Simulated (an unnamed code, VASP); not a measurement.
**One calculation of Rh, two programs**

```
Rh
1.0
     2.64905    0.00000    0.00000
    -1.32452    2.29414    0.00000
     0.00000    0.00000    4.56134
Rh
2
Direct
  0.66667 0.33333 0.75000
  0.33333 0.66667 0.25000
```

Change from the starting cell: strain -0.030 along x and y, +0.030 along z, atoms carried along.

Alike in both runs: task single point; functional PBEsol; k mesh 18 × 18 × 12; occupations gaussian, width 0.15 eV; no spin polarisation.

|  | VASP | unnamed code |
| --- | --- | --- |
| version | VASP 6.6.1 | unnamed code |
| potentials or method | VASP PAW PBE potentials, release 64 (Rh_pv) | scalar-relativistic, plane waves, PAW |
| plane-wave cutoff (eV) | 520 | 420 |
| valence electrons in the cell | 30 | 34 |

```csv
,VASP,unnamed code,unnamed code less VASP
gap on the k mesh at the Fermi level (eV),none,none,-
pressure (GPa),-5.2,-5.1,+0.05
"traceless stress, the component that is largest in VASP (GPa)",-11.50,-11.49,+0.002
```

VASP's potentials were made for PBE, not for PBEsol. A gap of «none» marks a metal or a gap that the smearing closes. VASP's potentials hold 30 valence electrons a cell and the unnamed code's 34, so a difference there can come from the potentials and not from the codes.

Time and hardware:

- unnamed code: 4.2 s of wall time on 1 thread of an AMD EPYC 7R43 (Zen 3), started by `dft run input.yaml --threads 1 --pin off --max-ram 2560MiB --backend cpu --events-out ev --progress --plain --runs-dir out`.

Each run was timed once on a shared host, so it is rough. A run may also have computed things that aren't shown. The unnamed code was a development build. These times show the scale of the cost.
